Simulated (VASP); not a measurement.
# Cr (I4_1/amd) in VASP: notebook, part 2 of 2

VASP 6.6.1. Earlier steps stand in the parts before.

### Step 3. Single point, r2SCAN

This run uses another cell than the first one, of 12.08 Å³/atom.

POSCAR

```
Cr
1.0
   -2.2206300905      2.2206300905      1.2244959588
    2.2206300905     -2.2206300905      1.2244959588
    2.2206300905      2.2206300905     -1.2244959588
Cr
2
Direct
    0.0000000000      0.0000000000      0.0000000000
    0.7500000000      0.2500000000      0.5000000000
```

INCAR.step1

```
PREC     = Accurate       # precision mode
ENCUT    = 770            # plane-wave cutoff, eV
ISMEAR   = 0              # smearing method
SIGMA    = 0.1            # smearing width, eV
LREAL    = F              # projectors in reciprocal space
LASPH    = T              # aspherical terms in the spheres
NELM     = 120            # most SCF steps
NBANDS   = 21             # bands
GGA      = PE             # functional
ALGO     = Normal         # electronic algorithm
EDIFF    = 1E-5           # SCF threshold, eV
LWAVE    = T              # write WAVECAR
LCHARG   = F              # write CHGCAR
GGA_COMPAT= F
```

INCAR.step2

```
PREC     = Accurate       # precision mode
ENCUT    = 770            # plane-wave cutoff, eV
EDIFF    = 1E-6           # SCF threshold, eV
ISMEAR   = 0              # smearing method
SIGMA    = 0.1            # smearing width, eV
LREAL    = F              # projectors in reciprocal space
LASPH    = T              # aspherical terms in the spheres
NELM     = 120            # most SCF steps
ALGO     = Normal         # electronic algorithm
ISIF     = 2              # what is computed and relaxed
LWAVE    = F              # write WAVECAR
LCHARG   = F              # write CHGCAR
METAGGA  = R2SCAN         # meta-GGA
LMIXTAU  = T            
NBANDS   = 21             # bands
ISTART   = 1            
GGA_COMPAT= F
```

KPOINTS

```
regular mesh
0
Gamma
  8 8 8
```

Potentials or basis: VASP PAW PBE potentials, release 64 (Cr_sv).

On the command line:

```sh
cat potpaw_PBE.64/Cr_sv/POTCAR > POTCAR
cp INCAR.step1 INCAR
mpirun -np 1 vasp_std > vasp.out
cp INCAR.step2 INCAR
mpirun -np 1 vasp_std > vasp.out
```

OUTCAR:

```text
PREC = Accurate
   ENCUT = 770
   EDIFF = 1E-6
   ISMEAR = 0
   LREAL = F
   LASPH = T
   NELM = 120
   ISIF = 2
   METAGGA = R2SCAN
   ISTART = 1

 ion  position               nearest neighbor table
   1  0.000  0.000  0.000-   2 2.30   2 2.30   2 2.30   2 2.30
   2  0.750  0.250  0.500-   1 2.30   1 2.30   1 2.30   1 2.30

  LATTYP: Found a body centered tetragonal cell.
 ALAT       =     4.4412601810
 C/A-ratio  =     0.5514182502

  Lattice vectors:

 A1 = (  -2.2206300905,   2.2206300905,   1.2244959588)
 A2 = (   2.2206300905,  -2.2206300905,   1.2244959588)
 A3 = (   2.2206300905,   2.2206300905,  -1.2244959588)

Analysis of symmetry for initial positions (statically):
=====================================================================
 Subroutine PRICEL returns:
 Original cell was already a primitive cell.

 Routine SETGRP: Setting up the symmetry group for a
 body centered tetragonal supercell.

 Subroutine GETGRP returns: Found 16 space group operations
 (whereof  8 operations were pure point group operations)
 out of a pool of 16 trial point group operations.

The static configuration has the point symmetry D_2d.
 The point group associated with its full space group is D_4h.

Analysis of symmetry for dynamics (positions and initial velocities):
=====================================================================
 Subroutine PRICEL returns:
 Original cell was already a primitive cell.

 Routine SETGRP: Setting up the symmetry group for a
 body centered tetragonal supercell.

 Subroutine GETGRP returns: Found 16 space group operations
 (whereof  8 operations were pure point group operations)
 out of a pool of 16 trial point group operations.

The dynamic configuration has the point symmetry D_2d.
 The point group associated with its full space group is D_4h.

 Subroutine INISYM returns: Found 16 space group operations
 (whereof  8 operations are pure point group operations),
 and found     1 'primitive' translations

----------------------------------------------------------------------------------------

                                     Primitive cell

  volume of cell :      24.1529

  direct lattice vectors                    reciprocal lattice vectors
    -2.220630090  2.220630090  1.224495959     0.000000000  0.225161319  0.408331278
     2.220630090 -2.220630090  1.224495959     0.225161319  0.000000000  0.408331278
     2.220630090  2.220630090 -1.224495959     0.225161319  0.225161319  0.000000000

  length of vectors
     3.370724900  3.370724900  3.370724900     0.466296099  0.466296099  0.318426191

  position of ions in fractional coordinates (direct lattice)
     0.000000000  0.000000000  0.000000000
     0.750000000  0.250000000  0.500000000

  ion indices of the primitive-cell ions
   primitive index   ion index
                 1           1
                 2           2

----------------------------------------------------------------------------------------

 KPOINTS: regular mesh

Automatic generation of k-mesh.
 Grid dimensions read from file:
 generate k-points for:    8    8    8

 Generating k-lattice:

  Cartesian coordinates                     Fractional coordinates (reciprocal lattice)
     0.000000000  0.028145165  0.051041410     0.125000000  0.000000000 -0.000000000
     0.028145165  0.000000000  0.051041410     0.000000000  0.125000000 -0.000000000
     0.028145165  0.028145165  0.000000000     0.000000000  0.000000000  0.125000000

  Length of vectors
     0.058287012  0.058287012  0.039803274

  Shift w.r.t. Gamma in fractional coordinates (k-lattice)
     0.000000000  0.000000000  0.000000000

 Subroutine IBZKPT returns following result:
 ===========================================

 Found     59 irreducible k-points:

 Following reciprocal coordinates:
            Coordinates               Weight
  0.000000  0.000000  0.000000      1.000000
  0.125000  0.000000 -0.000000      8.000000
  0.250000  0.000000 -0.000000      8.000000
  0.375000 -0.000000  0.000000      8.000000
  0.500000  0.000000 -0.000000      4.000000
  0.125000  0.125000 -0.000000      8.000000
[... 16 lines left out ...]
  0.250000  0.125000  0.125000     16.000000
  0.375000  0.125000  0.125000      8.000000
 [... further k-points ...]
   k-points           NKPTS =     59   k-points in BZ     NKDIM =     59   number of bands    NBANDS=     21
   number of dos      NEDOS =    301   number of ions     NIONS =      2
   total plane-waves  NPLWV =  32768
   dimension x,y,z NGX =    32 NGY =   32 NGZ =   32
   dimension x,y,z NGXF=    64 NGYF=   64 NGZF=   64
   ions per type =               2
   NGX,Y,Z   is equivalent  to a cutoff of  15.78, 15.78, 15.78 a.u.
   NGXF,Y,Z  is equivalent  to a cutoff of  31.57, 31.57, 31.57 a.u.
 SYSTEM =  unknown system
   PREC   = accura    normal or accurate (medium, high low for compatibility)
   ISTART =      1    job   : 0-new  1-cont  2-samecut
   ICHARG =      0    charge: 1-file 2-atom 10-const
   ISPIN  =      1    spin polarized calculation?
   LNONCOLLINEAR =      F non collinear calculations
   LSORBIT =      F    spin-orbit coupling
   LASPH  =      T    aspherical Exc in radial PAW
   ENCUT  =  770.0 eV  56.59 Ry    7.52 a.u.   7.63  7.63  7.63*2*pi/ulx,y,z
   NELM   =    120;   NELMIN=  2; NELMDL=  0     # of ELM steps
   EDIFF  = 0.1E-05   stopping-criterion for ELM
   LREAL  =      F    real-space projection
   EDIFFG = 0.1E-04   stopping-criterion for IOM
   NSW    =      0    number of steps for IOM
   IBRION =     -1    ionic relax: 0-MD 1-quasi-New 2-CG
   NFREE  =      0    steps in history (QN), initial steepest desc. (CG)
   ISIF   =      2    stress and relaxation
   ISYM   =      2    0-nonsym 1-usesym 2-fastsym
   POTIM  = 0.5000    time-step for ionic-motion
   TEBEG  =    0.0;   TEEND  =   0.0 temperature during run
   PSTRESS=    0.0 pullay stress
   NELECT =      28.0000    total number of electrons
   NUPDOWN=      -1.0000    fix difference up-down
   EMIN   =  10.00;   EMAX   =-10.00  energy-range for DOS
   EFERMI =   0.00;   METHOD = LEGACY
   ISMEAR =     0;   SIGMA  =   0.10  broadening in eV -4-tet -1-fermi 0-gaus
   EFERMI_NEDOS =   21; number of points for ismear=-14 and -15
   IALGO  =     38    algorithm
   IMIX   =      4    mixing-type and parameters
     AMIX     =   0.40;   BMIX     =  1.00
     AMIX_MAG =   1.60;   BMIX_MAG =  1.00
  volume/ion in A,a.u.               =      12.08        81.50
  Fermi-wavevector in a.u.,A,eV,Ry     =   1.719772  3.249898 40.240812  2.957616
  Thomas-Fermi vector in A             =   2.796336
   LORBIT       =      0    0 simple, 1 ext, 2 COOP (PROOUT), +10 PAW based schemes
   METAGGA = R2SCAN    functional components
   LHFCALC =     F    Hartree Fock is set to
   AEXX    =    0.0000 exact exchange contribution
   IVDW    =     0    specifies the selected vdW correction
   LEPSILON=     F    determine dielectric tensor
   LRPA    =     F    only Hartree local field effects (RPA)
 non-spin polarized calculation
 Gauss-broadening in eV      SIGMA  =   0.10
  energy-cutoff  :      770.00
  volume of cell :       24.15
 maximum number of plane-waves:      1198
   NGX = 15   NGY = 15   NGZ = 15

 number of electron      27.9999990 magnetization

 Free energy of the ion-electron system (eV)
  ---------------------------------------------------
  ext. energy  EPLUGINS =         0.00000000
  ---------------------------------------------------
  free energy    TOTEN  =       -28.17351548 eV

  energy without entropy =      -28.16568290  energy(sigma->0) =      -28.16959919

 E-fermi :  13.3446     XC(G=0): -14.5269

 val. band max:       13.3406752839   @ k =   0.2500   0.1250  -0.0000
 cond. band min:      13.3638359581   @ k =  -0.3750  -0.3750   0.3750
 fundamental gap:      0.0231606742
 Fermi energy:        13.3446465181

 k-point     1 :       0.0000    0.0000    0.0000
  band No.  band energies     occupation
      1     -61.3770      2.00000
      2     -60.9647      2.00000
      3     -31.8137      2.00000
      4     -31.8137      2.00000
      5     -30.9574      2.00000
      6     -30.9431      2.00000
[... 13 lines left out ...]
     20      20.9782      0.00000
     21      20.9782      0.00000
[... 529 lines left out ...]
 k-point    24 :       0.3750    0.1250    0.1250
  band No.  band energies     occupation
      1     -61.1316      2.00000
      2     -61.0064      2.00000
      3     -31.8532      2.00000
      4     -31.7146      2.00000
      5     -31.5433      2.00000
      6     -31.2000      2.00000
[... 13 lines left out ...]
     20      20.5449      0.00000
     21      22.3084      0.00000

 [... further k-points ...]

------------------------ aborting loop because EDIFF is reached ----------------------------------------

  FORCE on cell =-STRESS in cart. coord.  units (eV):
  Direction    XX          YY          ZZ          XY          YZ          ZX
  --------------------------------------------------------------------------------------
  -------------------------------------------------------------------------------------
  Total       -0.0787880     -0.0787880     -0.0902881      0.0000000      0.0000000      0.0000000
  in kB       -5.2263776     -5.2263776     -5.9892315      0.0000000      0.0000000      0.0000000
  external PRESSURE =      -5.4806622 kB  Pullay stress =       0.0000000 kB

 VOLUME and BASIS-vectors are now :
 -----------------------------------------------------------------------------
  energy-cutoff  :      770.00
  volume of cell :       24.15
      direct lattice vectors                 reciprocal lattice vectors
    -2.220630090  2.220630090  1.224495959     0.000000000  0.225161319  0.408331278
     2.220630090 -2.220630090  1.224495959     0.225161319  0.000000000  0.408331278
     2.220630090  2.220630090 -1.224495959     0.225161319  0.225161319  0.000000000

 POSITION                                       TOTAL-FORCE (eV/Angst)
 -----------------------------------------------------------------------------------
      0.00000      0.00000      0.00000         0.000000     -0.000000      0.000000
      0.00000      2.22063      0.61225        -0.000000      0.000000     -0.000000
 -----------------------------------------------------------------------------------
    total drift:                                0.000000     -0.000000      0.000000

  FREE ENERGIE OF THE ION-ELECTRON SYSTEM (eV)
  ---------------------------------------------------
  free  energy   TOTEN  =       -28.1735154830 eV

  energy  without entropy=      -28.1656829024  energy(sigma->0) =      -28.16959919
```

Run time: 4.3 min. Hardware: 1 thread of Intel Xeon Platinum 8259CL at 2.50GHz (Skylake/Cascade Lake), shared host; peak memory 0.21 GiB.

What came out:

```
Free energy            : -28.1735 eV
Pressure               : -0.5 GPa
Band gap on the k mesh : zero (bands 14 and 15 overlap by 1.58 eV)
```

Stress tensor (GPa, compression positive):
```
-0.52  0.00  0.00
 0.00 -0.52  0.00
 0.00  0.00 -0.60
```

Levels at points of the mesh, in eV from the Fermi level:
| k point | band 10 | band 11 | band 12 | band 13 | band 14 | band 15 | band 16 | band 17 | band 18 | band 19 |
| --- | --- | --- | --- | --- | --- | --- | --- | --- | --- | --- |
| (0.00, 0.00, 0.00) | -4.79 | -3.19 | -2.58 | -1.92 | 1.12 | 1.12 | 1.17 | 1.17 | 2.87 | 3.39 |
| (0.50, 0.00, 0.00) | -4.01 | -2.76 | -2.16 | -0.25 | -0.18 | -0.10 | 1.40 | 2.10 | 2.13 | 3.86 |
| (0.50, 0.50, 0.00) | -4.79 | -2.47 | -2.47 | -1.34 | -1.34 | 0.81 | 0.81 | 1.88 | 1.88 | 2.21 |
| (0.50, 0.50, 0.50) | -3.92 | -1.95 | -1.95 | -0.63 | -0.63 | 0.80 | 0.80 | 1.42 | 1.42 | 1.49 |

Caveat: the k points lie up to 0.37 Å⁻¹ apart, too coarse for converged energies and pressures of a metal; the PAW data sets were made with another functional, which shifts forces and pressure a little; the run has no spin polarisation. Spin polarisation is off, so any magnetic state and its effect on volume and gap are missing.

The gap in the log of VASP goes by the Fermi energy; the results here count the filled bands.